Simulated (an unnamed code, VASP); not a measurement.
## BN in VASP and in the unnamed code

INCAR

```
SYSTEM = BN
PREC = Accurate
ENCUT = 520
EDIFF = 1E-6
ISMEAR = 0
SIGMA = 0.05
LREAL = .FALSE.
LASPH = .TRUE.
NELM = 80
ALGO = Normal
ISIF = 2
LWAVE = .FALSE.
LCHARG = .FALSE.
NBANDS = 16
```

KPOINTS

```
Automatic mesh
0
G
  12 12 4
  0 0 0
```

File POSCAR:

```
BN
1.0
    2.4483044685      0.0000000000      0.0000000000
   -1.2241522342      2.1202938659      0.0000000000
    0.0000000000      0.0000000000      6.8701871690
B N
2 2
Direct
    0.3333333333      0.6666666667      0.2500000000
    0.6666666667      0.3333333333      0.7500000000
    0.3333333333      0.6666666667      0.7500000000
    0.6666666667      0.3333333333      0.2500000000
```

Input for the unnamed code:

```yaml
crystal:
  lattice:
    - [2.4483044685, 0.0, 0.0]
    - [-1.2241522342, 2.1202938659, 0.0]
    - [0.0, 0.0, 6.870187169]
  atoms:
    - { symbol: B, position: [0.3333333333, 0.6666666667, 0.25] }
    - { symbol: B, position: [0.6666666667, 0.3333333333, 0.75] }
    - { symbol: "N", position: [0.3333333333, 0.6666666667, 0.75] }
    - { symbol: "N", position: [0.6666666667, 0.3333333333, 0.25] }
basis:
  ecutwfc: 520.0
kpoints:
  mp_grid: { grid: [12, 12, 4] }
hamiltonian:
  xc: lda
  pseudopotentials: { kind: paw, paw: { folder: soft_1 } }
scf:
  occupations: { method: gaussian, width: 0.05 }
output:
  forces: true
  stress: true
  eigenvalues: true
```

Alike in both runs: task single point; functional LDA; k mesh 12 × 12 × 4; occupations gaussian, width 0.05 eV; no spin polarisation.

|  | VASP | unnamed code |
| --- | --- | --- |
| version | VASP 6.6.1 | unnamed code |
| potentials or method | VASP PAW LDA potentials, release 64 (B, N), cutoff 520 eV | scalar-relativistic, plane waves, PAW |
| valence electrons in the cell | 16 | 16 |

|  | VASP | unnamed code | unnamed code less VASP |
| --- | --- | --- | --- |
| gap on the k mesh at the Fermi level (eV) | 4.23 | 4.24 | +0.013 |
| least direct gap on the mesh (eV) | 4.67 | 4.68 | +0.006 |
| pressure (GPa) | 12.7 | 12.1 | -0.60 |
| traceless stress, the component that is largest in VASP (GPa) | -13.98 | -13.18 | +0.805 |

LDA's correlation is that of Perdew and Zunger in VASP and of Perdew and Wang (1992) in the unnamed code.

How long it took:

|  | VASP | unnamed code |
| --- | --- | --- |
| wall time | not given | 1.2 s |
| run on | 1 core | 1 thread |
| processor | Intel Xeon Platinum 8488C (Sapphire Rapids) | Intel Xeon 6975P-C (Granite Rapids) |
| launch command | `mpirun -np 1 vasp_std > vasp.out` | `dft run input.yaml --threads 1 --pin off --max-ram 2048MiB --backend cpu --events-out ev --progress --plain --runs-dir out` |

Each time is that of a single run on a host shared with other jobs, which can slow it. A time includes anything else that the run computed. The unnamed code was a development build.
